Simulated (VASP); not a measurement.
Wanted: the native input for a VASP 6.6.1 run.

- Task: single point
- Functional: LDA
- Potentials or basis: VASP PAW LDA potentials, release 64 (B, N)
- Cutoff: 600 eV
- k mesh: 9 × 9 × 4
- Occupations: gaussian, width 0.1 eV
- Spin: no spin polarisation
- Dipole correction: no
- Further INCAR settings: ALGO = Normal; EDIFF = 1e-06; NBANDS = 16

The structure of BN lies in POSCAR:

```
BN
1.0
    2.5500000000      0.0000000000      0.0000000000
   -1.2750000000      2.2083647797      0.0000000000
    0.0000000000      0.0000000000      4.2100000000
B N
2 2
Direct
    0.3333333333      0.6666666667      0.0000000000
    0.6666666667      0.3333333333      0.5000000000
    0.3333333333      0.6666666667      0.3740000000
    0.6666666667      0.3333333333      0.8740000000
```

The input as run:

INCAR

```
SYSTEM = BN
ALGO     = Normal         ! electronic algorithm
EDIFF    = 1E-6           ! SCF threshold, eV
ENCUT    = 600            ! plane-wave cutoff, eV
GGA      = CA             ! functional
GGA_COMPAT= .False.      
ISIF     = 2              ! what is computed and relaxed
ISMEAR   = 0              ! smearing method
LASPH    = .True.         ! aspherical terms in the spheres
LCHARG   = .False.        ! write CHGCAR
LREAL    = .False.        ! projectors in reciprocal space
LWAVE    = .False.        ! write WAVECAR
NBANDS   = 16             ! bands
NELM     = 120            ! most SCF steps
PREC     = Accurate       ! precision mode
SIGMA    = 0.1            ! smearing width, eV
```

KPOINTS

```
k-points
0
Gamma
  9 9 4
  0 0 0
```

Potentials or basis: VASP PAW LDA potentials, release 64 (B, N).

Command:

```bash
$ cat potpaw_LDA.64/B/POTCAR potpaw_LDA.64/N/POTCAR > POTCAR
$ mpirun -np 1 vasp_std > vasp.out
```

It gave:

```
Pressure               : -10.6 GPa
Largest force          : 0.062 eV/Å
Band gap on the k mesh : 4.93 eV (least direct gap 8.11 eV)
```

Caveat: the cell stands under tension.

It took 20 s on 1 thread of Intel Xeon 8481C (shared host), peak memory 0.13 GiB.
